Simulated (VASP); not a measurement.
# Al2Cu (P4/mmm) in VASP: a series of runs

The runs below take Al2Cu through single point, with r2SCAN.

Everything below comes from runs of VASP 6.6.1. Logs are shortened: lines on timing, memory, paths and dates and some standing lists are left out, and cuts for length are marked.

## (1) The cell of the first run

It takes space group P4/mmm (No. 123, tetragonal). Conventional cell: a = 4.105 Å, b = 4.105 Å, c = 2.891 Å, α = 90.00°, β = 90.00°, γ = 90.00°. Al (site symmetry mmm) has 4 Cu at 2.51 Å and 6 Al at 2.89 to 2.90 Å within 3.3 Å. Within 3.3 Å of Cu (site symmetry 4/mmm) lie 8 Al at 2.51 Å and 2 Cu at 2.89 Å.

## (2) Single point, r2SCAN

Input file POSCAR:

```
Al2Cu
1.0
    4.1051820000      0.0000000000      0.0000000000
    0.0000000000      4.1051820000      0.0000000000
    0.0000000000      0.0000000000      2.8913130000
Al Cu
2 1
Direct
    0.5000000000      0.0000000000      0.5000000000
    0.0000000000      0.5000000000      0.5000000000
    0.0000000000      0.0000000000      0.0000000000
```

Input file INCAR.step1:

```
SYSTEM = Al2Cu
ALGO = Normal ; EDIFF = 1E-4
ENCUT = 520 ; GGA = PE
ISMEAR = 0 ; LASPH = .TRUE.
LCHARG = .FALSE. ; LREAL = .FALSE.
LWAVE = .TRUE. ; NBANDS = 16
NELM = 60 ; PREC = Accurate
SIGMA = 0.1
```

Input file INCAR.step2:

```
SYSTEM = Al2Cu
ALGO = Normal ; EDIFF = 1E-6
ENCUT = 520 ; ISIF = 2
ISMEAR = 0 ; ISTART = 1
LASPH = .TRUE. ; LCHARG = .FALSE.
LMIXTAU = .TRUE. ; LREAL = .FALSE.
LWAVE = .FALSE. ; METAGGA = R2SCAN
NBANDS = 16 ; NELM = 60
PREC = Accurate ; SIGMA = 0.1
```

Input file KPOINTS:

```
k-points
0
G
  4 4 6
  0 0 0
```

Potentials or basis: VASP PAW PBE potentials, release 64 (Al, Cu).

On the command line:

```console
$ cat potpaw_PBE.64/Al/POTCAR potpaw_PBE.64/Cu/POTCAR > POTCAR
$ cp INCAR.step1 INCAR
$ mpirun -np 1 vasp_std > vasp.out
$ cp INCAR.step2 INCAR
$ mpirun -np 1 vasp_std > vasp.out
```

OUTCAR:

```text
SYSTEM = Al2Cu
   EDIFF = 1E-6
   ENCUT = 520
   ISIF = 2
   ISMEAR = 0
   ISTART = 1
   LASPH = .TRUE.
   LREAL = .FALSE.
   METAGGA = R2SCAN
   NELM = 60
   PREC = Accurate

 ion  position               nearest neighbor table
   1  0.500  0.000  0.500-   3 2.51   3 2.51   3 2.51   3 2.51   2 2.90   2 2.90   2 2.90   2 2.90

   2  0.000  0.500  0.500-   3 2.51   3 2.51   3 2.51   3 2.51   1 2.90   1 2.90   1 2.90   1 2.90

   3  0.000  0.000  0.000-   1 2.51   2 2.51   1 2.51   2 2.51   2 2.51   2 2.51   1 2.51   1 2.51

  LATTYP: Found a simple tetragonal cell.
 ALAT       =     4.1051820000
 C/A-ratio  =     0.7043081159

  Lattice vectors:

 A1 = (   4.1051820000,   0.0000000000,   0.0000000000)
 A2 = (   0.0000000000,   4.1051820000,   0.0000000000)
 A3 = (   0.0000000000,   0.0000000000,   2.8913130000)

Analysis of symmetry for initial positions (statically):
=====================================================================
 Subroutine PRICEL returns:
 Original cell was already a primitive cell.

 Routine SETGRP: Setting up the symmetry group for a
 simple tetragonal supercell.

 Subroutine GETGRP returns: Found 16 space group operations
 (whereof 16 operations were pure point group operations)
 out of a pool of 16 trial point group operations.

The static configuration has the point symmetry D_4h.

Analysis of symmetry for dynamics (positions and initial velocities):
=====================================================================
 Subroutine PRICEL returns:
 Original cell was already a primitive cell.

 Routine SETGRP: Setting up the symmetry group for a
 simple tetragonal supercell.

 Subroutine GETGRP returns: Found 16 space group operations
 (whereof 16 operations were pure point group operations)
 out of a pool of 16 trial point group operations.

The dynamic configuration has the point symmetry D_4h.

 Subroutine INISYM returns: Found 16 space group operations
 (whereof 16 operations are pure point group operations),
 and found     1 'primitive' translations

----------------------------------------------------------------------------------------

                                     Primitive cell

  volume of cell :      48.7259

  direct lattice vectors                    reciprocal lattice vectors
     4.105182000  0.000000000  0.000000000     0.243594559  0.000000000  0.000000000
     0.000000000  4.105182000  0.000000000     0.000000000  0.243594559  0.000000000
     0.000000000  0.000000000  2.891313000     0.000000000  0.000000000  0.345863627

  length of vectors
     4.105182000  4.105182000  2.891313000     0.243594559  0.243594559  0.345863627

  position of ions in fractional coordinates (direct lattice)
     0.500000000  0.000000000  0.500000000
     0.000000000  0.500000000  0.500000000
     0.000000000  0.000000000  0.000000000

  ion indices of the primitive-cell ions
   primitive index   ion index
                 1           1
                 2           2
                 3           3

----------------------------------------------------------------------------------------

 KPOINTS: k-points

Automatic generation of k-mesh.
 Grid dimensions read from file:
 generate k-points for:    4    4    6

 Generating k-lattice:

  Cartesian coordinates                     Fractional coordinates (reciprocal lattice)
     0.060898640  0.000000000  0.000000000     0.250000000  0.000000000  0.000000000
     0.000000000  0.060898640  0.000000000     0.000000000  0.250000000  0.000000000
     0.000000000  0.000000000  0.057643938     0.000000000  0.000000000  0.166666667

  Length of vectors
     0.060898640  0.060898640  0.057643938

  Shift w.r.t. Gamma in fractional coordinates (k-lattice)
     0.000000000  0.000000000  0.000000000

 Subroutine IBZKPT returns following result:
 ===========================================

 Found     24 irreducible k-points:

 Following reciprocal coordinates:
            Coordinates               Weight
  0.000000  0.000000  0.000000      1.000000
  0.250000  0.000000  0.000000      4.000000
  0.500000  0.000000  0.000000      2.000000
  0.250000  0.250000  0.000000      4.000000
  0.500000  0.250000  0.000000      4.000000
  0.500000  0.500000  0.000000      1.000000
[... 16 lines left out ...]
  0.500000  0.250000  0.500000      4.000000
  0.500000  0.500000  0.500000      1.000000
   k-points           NKPTS =     24   k-points in BZ     NKDIM =     24   number of bands    NBANDS=     16
   number of dos      NEDOS =    301   number of ions     NIONS =      3
   total plane-waves  NPLWV =  24576
   dimension x,y,z NGX =    32 NGY =   32 NGZ =   24
   dimension x,y,z NGXF=    64 NGYF=   64 NGZF=   48
   ions per type =               2   1
   NGX,Y,Z   is equivalent  to a cutoff of  12.96, 12.96, 13.80 a.u.
   NGXF,Y,Z  is equivalent  to a cutoff of  25.92, 25.92, 27.60 a.u.
 SYSTEM =  Al2Cu
   PREC   = accura    normal or accurate (medium, high low for compatibility)
   ISTART =      1    job   : 0-new  1-cont  2-samecut
   ICHARG =      0    charge: 1-file 2-atom 10-const
   ISPIN  =      1    spin polarized calculation?
   LNONCOLLINEAR =      F non collinear calculations
   LSORBIT =      F    spin-orbit coupling
   LASPH  =      T    aspherical Exc in radial PAW
   ENCUT  =  520.0 eV  38.22 Ry    6.18 a.u.   7.63  7.63  5.38*2*pi/ulx,y,z
   NELM   =     60;   NELMIN=  2; NELMDL=  0     # of ELM steps
   EDIFF  = 0.1E-05   stopping-criterion for ELM
   LREAL  =      F    real-space projection
   EDIFFG = 0.1E-04   stopping-criterion for IOM
   NSW    =      0    number of steps for IOM
   IBRION =     -1    ionic relax: 0-MD 1-quasi-New 2-CG
   NFREE  =      0    steps in history (QN), initial steepest desc. (CG)
   ISIF   =      2    stress and relaxation
   ISYM   =      2    0-nonsym 1-usesym 2-fastsym
   POTIM  = 0.5000    time-step for ionic-motion
   TEBEG  =    0.0;   TEEND  =   0.0 temperature during run
   PSTRESS=    0.0 pullay stress
   NELECT =      17.0000    total number of electrons
   NUPDOWN=      -1.0000    fix difference up-down
   EMIN   =  10.00;   EMAX   =-10.00  energy-range for DOS
   EFERMI =   0.00;   METHOD = LEGACY
   ISMEAR =     0;   SIGMA  =   0.10  broadening in eV -4-tet -1-fermi 0-gaus
   EFERMI_NEDOS =   21; number of points for ismear=-14 and -15
   IALGO  =     38    algorithm
   IMIX   =      4    mixing-type and parameters
     AMIX     =   0.40;   BMIX     =  1.00
     AMIX_MAG =   1.60;   BMIX_MAG =  1.00
  volume/ion in A,a.u.               =      16.24       109.61
  Fermi-wavevector in a.u.,A,eV,Ry     =   1.152492  2.177894 18.071765  1.328237
  Thomas-Fermi vector in A             =   2.289142
   LORBIT       =      0    0 simple, 1 ext, 2 COOP (PROOUT), +10 PAW based schemes
   METAGGA = R2SCAN    functional components
   LHFCALC =     F    Hartree Fock is set to
   AEXX    =    0.0000 exact exchange contribution
   IVDW    =     0    specifies the selected vdW correction
   LEPSILON=     F    determine dielectric tensor
   LRPA    =     F    only Hartree local field effects (RPA)
 non-spin polarized calculation
 Gauss-broadening in eV      SIGMA  =   0.10
  energy-cutoff  :      520.00
  volume of cell :       48.73
 maximum number of plane-waves:      1339
 NGX is ok and might be reduce to    32

 number of electron      16.9999979 magnetization

 Free energy of the ion-electron system (eV)
  ---------------------------------------------------
  ext. energy  EPLUGINS =         0.00000000
  ---------------------------------------------------
  free energy    TOTEN  =       -24.38296359 eV

  energy without entropy =      -24.37984721  energy(sigma->0) =      -24.38140540

 E-fermi :   7.1375     XC(G=0): -11.1137

 val. band max:        7.1365961144   @ k =   0.0000   0.0000   0.0000
 cond. band min:       7.1446455628   @ k =   0.5000   0.5000   0.5000
 fundamental gap:      0.0080494484
 Fermi energy:         7.1374642232

 k-point     1 :       0.0000    0.0000    0.0000
  band No.  band energies     occupation
      1      -4.0020      2.00000
      2       1.4886      2.00000
      3       2.0044      2.00000
      4       2.6453      2.00000
      5       2.8877      2.00000
      6       2.8877      2.00000
[... 8 lines left out ...]
     15      14.4892      0.00000
     16      20.4623      0.00000

 k-point     2 :       0.2500    0.0000    0.0000
  band No.  band energies     occupation
      1      -3.4544      2.00000
      2       0.8071      2.00000
      3       1.9224      2.00000
      4       2.5194      2.00000
      5       2.8711      2.00000
      6       2.8756      2.00000
[... 8 lines left out ...]
     15      18.6672      0.00000
     16      18.7333      0.00000

 k-point     3 :       0.5000    0.0000    0.0000
  band No.  band energies     occupation
      1      -2.3479      2.00000
      2      -0.9398      2.00000
      3       1.9378      2.00000
      4       2.4227      2.00000
      5       2.6051      2.00000
      6       2.8547      2.00000
[... 8 lines left out ...]
     15      16.9277      0.00000
     16      18.7997      0.00000

 k-point     4 :       0.2500    0.2500    0.0000
  band No.  band energies     occupation
      1      -2.9040      2.00000
      2       0.9401      2.00000
      3       1.4933      2.00000
      4       2.3231      2.00000
      5       2.8736      2.00000
      6       2.8751      2.00000
[... 8 lines left out ...]
     15      18.7156      0.00000
     16      19.0682      0.00000

 k-point     5 :       0.5000    0.2500    0.0000
  band No.  band energies     occupation
      1      -1.7696      2.00000
      2      -0.4967      2.00000
      3       1.7121      2.00000
      4       2.1507      2.00000
      5       2.6066      2.00000
      6       2.8585      2.00000
[... 8 lines left out ...]
     15      17.3076      0.00000
     16      18.9870      0.00000

 k-point     6 :       0.5000    0.5000    0.0000
  band No.  band energies     occupation
      1      -0.4344      2.00000
      2       0.3135      2.00000
      3       0.3135      2.00000
      4       1.4366      2.00000
      5       2.5682      2.00000
      6       2.7075      2.00000
[... 8 lines left out ...]
     15      17.9365      0.00000
     16      18.0184      0.00000
[... 267 lines left out ...]
 k-point    21 :       0.5000    0.0000    0.5000
  band No.  band energies     occupation
      1       0.9922      2.00000
      2       1.6900      2.00000
      3       1.8726      2.00000
      4       1.9349      2.00000
      5       2.7471      2.00000
      6       2.7941      2.00000
[... 8 lines left out ...]
     15      14.2588      0.00000
     16      14.3653      0.00000

 k-point    22 :       0.2500    0.2500    0.5000
  band No.  band energies     occupation
      1       0.8291      2.00000
      2       1.6073      2.00000
      3       1.6554      2.00000
      4       2.3129      2.00000
      5       2.3204      2.00000
      6       2.7305      2.00000
[... 8 lines left out ...]
     15      15.3664      0.00000
     16      15.5468      0.00000

 k-point    23 :       0.5000    0.2500    0.5000
  band No.  band energies     occupation
      1       1.1583      2.00000
      2       1.4678      2.00000
      3       2.1558      2.00000
      4       2.6534      2.00000
      5       2.7156      2.00000
      6       2.8111      2.00000
[... 8 lines left out ...]
     15      17.4794      0.00000
     16      17.4817      0.00000

 k-point    24 :       0.5000    0.5000    0.5000
  band No.  band energies     occupation
      1       1.3398      2.00000
      2       1.3398      2.00000
      3       2.5861      2.00000
      4       2.6835      2.00000
      5       3.0006      2.00000
      6       3.3830      2.00000
[... 8 lines left out ...]
     15      21.2024      0.00000
     16      21.9577      0.00000

------------------------ aborting loop because EDIFF is reached ----------------------------------------

  FORCE on cell =-STRESS in cart. coord.  units (eV):
  Direction    XX          YY          ZZ          XY          YZ          ZX
  --------------------------------------------------------------------------------------
  -------------------------------------------------------------------------------------
  Total       -1.0204504     -1.0204504     -0.0758855      0.0000000     -0.0000000      0.0000000
  in kB      -33.5538630    -33.5538630     -2.4952249      0.0000000     -0.0000000      0.0000000
  external PRESSURE =     -23.2009836 kB  Pullay stress =       0.0000000 kB

 VOLUME and BASIS-vectors are now :
 -----------------------------------------------------------------------------
  energy-cutoff  :      520.00
  volume of cell :       48.73
      direct lattice vectors                 reciprocal lattice vectors
     4.105182000  0.000000000  0.000000000     0.243594559  0.000000000  0.000000000
     0.000000000  4.105182000  0.000000000     0.000000000  0.243594559  0.000000000
     0.000000000  0.000000000  2.891313000     0.000000000  0.000000000  0.345863627

 POSITION                                       TOTAL-FORCE (eV/Angst)
 -----------------------------------------------------------------------------------
      2.05259      0.00000      1.44566         0.000000      0.000000      0.000000
      0.00000      2.05259      1.44566         0.000000      0.000000      0.000000
      0.00000      0.00000      0.00000         0.000000      0.000000      0.000000
 -----------------------------------------------------------------------------------
    total drift:                               -0.000000     -0.000000      0.000000

  FREE ENERGIE OF THE ION-ELECTRON SYSTEM (eV)
  ---------------------------------------------------
  free  energy   TOTEN  =       -24.3829635857 eV

  energy  without entropy=      -24.3798472080  energy(sigma->0) =      -24.38140540
```

Run time: 28 s. Hardware: 1 thread of Intel Xeon 6975P-C (Granite Rapids), shared host; peak memory 0.17 GiB.

What came out:

```yaml
Free_energy: -24.3830 eV
Pressure: -2.3 GPa
Band_gap_on_the_k_mesh: zero (an odd number of electrons rules out a gap without spin polarisation)
```

Levels at points of the mesh, in eV from the Fermi level:
```tsv
k point	band 7	band 8	band 9	band 10	band 11	band 12
(0.00, 0.00, 0.00)	-2.61	-2.61	0.00	1.00	6.33	6.60
(0.50, 0.00, 0.00)	-4.24	-1.22	1.59	1.91	2.09	7.79
(0.50, 0.50, 0.00)	-4.28	-4.28	-2.60	8.90	8.90	9.74
(0.00, 0.00, 0.50)	-3.21	2.58	2.60	2.60	2.80	2.80
(0.50, 0.00, 0.50)	-3.29	-2.66	-1.82	3.84	4.10	4.49
(0.50, 0.50, 0.50)	-2.49	-2.49	-1.05	-0.93	0.01	0.01
```

Caveat: the k points lie up to 0.38 Å⁻¹ apart, too coarse for converged energies and pressures of a metal; the PAW data sets were made with another functional, which shifts forces and pressure a little.

## (3) Single point, r2SCAN

This run uses another cell than the first one, of 15.89 Å³/atom.

Input file POSCAR:

```
Al2Cu
1.0
    4.0976391250      0.0000000000      0.0000000000
    0.0000000000      4.0976391250      0.0000000000
    0.0000000000      0.0000000000      2.8392839860
Al Cu
2 1
Direct
    0.5000000000      0.0000000000      0.5000000000
    0.0000000000      0.5000000000      0.5000000000
    0.0000000000      0.0000000000      0.0000000000
```

Input file INCAR.step1:

```
  PREC = Accurate
  ENCUT = 520
  ISMEAR = 0
  SIGMA = 0.1
  LREAL = False
  LASPH = True
  NELM = 80
  NBANDS = 16
  GGA = PE
  ALGO = Normal
  EDIFF = 1E-4
  LWAVE = True
  LCHARG = False
```

Input file INCAR.step2:

```
  PREC = Accurate
  ENCUT = 520
  EDIFF = 1E-6
  ISMEAR = 0
  SIGMA = 0.1
  LREAL = False
  LASPH = True
  NELM = 80
  ALGO = Normal
  ISIF = 2
  LWAVE = False
  LCHARG = False
  METAGGA = R2SCAN
  LMIXTAU = True
  NBANDS = 16
  ISTART = 1
```

Input file KPOINTS:

```
Automatic mesh
0
Gamma
  12 12 16
```

Potentials or basis: VASP PAW PBE potentials, release 64 (Al, Cu).

On the command line:

```console
$ cat potpaw_PBE.64/Al/POTCAR potpaw_PBE.64/Cu/POTCAR > POTCAR
$ cp INCAR.step1 INCAR
$ mpirun -np 1 vasp_std > vasp.out
$ cp INCAR.step2 INCAR
$ mpirun -np 1 vasp_std > vasp.out
```

Run time: 4.7 min. Hardware: 1 thread of Intel Xeon 6975P-C (Granite Rapids), shared host; peak memory 0.31 GiB.

It converged, with:

```yaml
Free_energy: -24.4189 eV
Pressure: -0.2 GPa
Band_gap_on_the_k_mesh: zero (an odd number of electrons rules out a gap without spin polarisation)
```

Levels at points of the mesh, in eV from the Fermi level:
```
           k point  band 5  band 6  band 7  band 8  band 9  band 10  band 11  band 12  band 13  band 14
(0.00, 0.00, 0.00)   -4.22   -4.22   -2.67   -2.67    0.02     0.99     6.58     6.58     6.93     7.28
(0.50, 0.00, 0.00)   -4.56   -4.25   -4.22   -1.29    1.60     1.89     2.09     8.38     8.88     9.97
(0.50, 0.50, 0.00)   -4.59   -4.47   -4.24   -4.24   -2.57     8.98     8.98    10.29    10.51    10.90
(0.00, 0.00, 0.50)   -5.02   -4.29   -3.10    2.60    2.79     2.79     2.83     2.83     3.36     4.60
(0.50, 0.00, 0.50)   -4.38   -4.35   -3.29   -2.53   -1.66     4.01     4.14     4.69     5.68     6.42
(0.50, 0.50, 0.50)   -4.14   -3.69   -2.49   -2.49   -0.89    -0.77     0.22     0.22     2.71    12.63
```

Caveat: the PAW data sets were made with another functional, which shifts forces and pressure a little.
